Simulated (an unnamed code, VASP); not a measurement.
# Two plane-wave programs on Ge7I

File INCAR:

```
ALGO = Normal ; EDIFF = 1E-7
ENCUT = 520 ; GGA = PE
ISIF = 2 ; ISMEAR = 0
LASPH = T ; LCHARG = T
LELF = T ; LREAL = F
LVHAR = T ; LWAVE = F
NBANDS = 62 ; NELM = 100
PREC = Accurate ; SIGMA = 0.1
```

The input KPOINTS:

```
k-points
0
Gamma
  4 4 4
```

The input POSCAR:

```
Ge7I
1.0
    6.1663592500      0.0000000000      0.0000000000
    0.0000000000      6.1663592500      0.0000000000
    0.0000000000      0.0000000000      6.1663592500
Ge I
7 1
Direct
    0.2526152100      0.2526152100      0.2526152100
    0.0000000000      0.5000000000      0.5000000000
    0.5000000000      0.5000000000      0.0000000000
    0.5000000000      0.0000000000      0.5000000000
    0.7473847900      0.2526152100      0.7473847900
    0.7473847900      0.7473847900      0.2526152100
    0.2526152100      0.7473847900      0.7473847900
    0.0000000000      0.0000000000      0.0000000000
```

Input for the unnamed code:

```yaml
crystal:
  lattice:
    - [6.16635925, 0.0, 0.0]
    - [0.0, 6.16635925, 0.0]
    - [0.0, 0.0, 6.16635925]
  atoms:
    - { symbol: Ge, position: [0.25261521, 0.25261521, 0.25261521] }
    - { symbol: Ge, position: [0.0, 0.5, 0.5] }
    - { symbol: Ge, position: [0.5, 0.5, 0.0] }
    - { symbol: Ge, position: [0.5, 0.0, 0.5] }
    - { symbol: Ge, position: [0.74738479, 0.25261521, 0.74738479] }
    - { symbol: Ge, position: [0.74738479, 0.74738479, 0.25261521] }
    - { symbol: Ge, position: [0.25261521, 0.74738479, 0.74738479] }
    - { symbol: I, position: [0.0, 0.0, 0.0] }
basis:
  ecutwfc: 420
kpoints:
  mp_grid: { grid: [4, 4, 4] }
hamiltonian:
  xc: pbe
scf:
  occupations: { method: gaussian, width: 0.1 }
  lower_state_search: "off"
output:
  forces: true
  stress: true
  eigenvalues: true
```

Change from the starting cell: species swapped into the Si7Ge type (P-43m, No. 215).

Alike in both runs: task single point; functional PBE; k mesh 4 × 4 × 4; occupations gaussian, width 0.1 eV; no spin polarisation.

|  | VASP | unnamed code |
| --- | --- | --- |
| version | VASP 6.6.1 | unnamed code |
| potentials or method | VASP PAW PBE potentials, release 64 (Ge_d, I) | scalar-relativistic, plane waves, PAW |
| plane-wave cutoff (eV) | 520 | 420 |
| valence electrons in the cell | 105 | 115 |

The unnamed code gave:

| Property | Result |
| --- | --- |
| gap on the k mesh at the Fermi level (eV) | none |
| pressure (GPa) | -0.1 |
| rms of the force components (eV/Å) | 0.858 |

Task: Estimate VASP's values.

Result: gap on the k mesh at the Fermi level (eV): none; pressure (GPa): -0.1; rms of the force components (eV/Å): 0.856.

Atom by atom the forces differ by 0.002 eV/Å (rms over components). A gap of «none» marks a metal or a gap that the smearing closes. VASP's potentials hold 105 valence electrons a cell and the unnamed code's 115, so a difference there can come from the potentials and not from the codes.

Spin-orbit coupling is off throughout.

Cost of the runs:

|  | unnamed code | VASP |
| --- | --- | --- |
| wall time | 12 s | not given |
| run on | 1 thread | 1 core |
| processor | Arm Neoverse V2 | AMD EPYC 7R43 (Zen 3) |
| launch command | `dft run input.yaml --threads 1 --pin off --max-ram 2048MiB --backend cpu --events-out ev --progress --plain --runs-dir out` | `mpirun -np 1 vasp_std > vasp.out` |

Each run was timed once on a shared host, so it is rough. A time includes anything else that the run computed. The unnamed code was a development build.
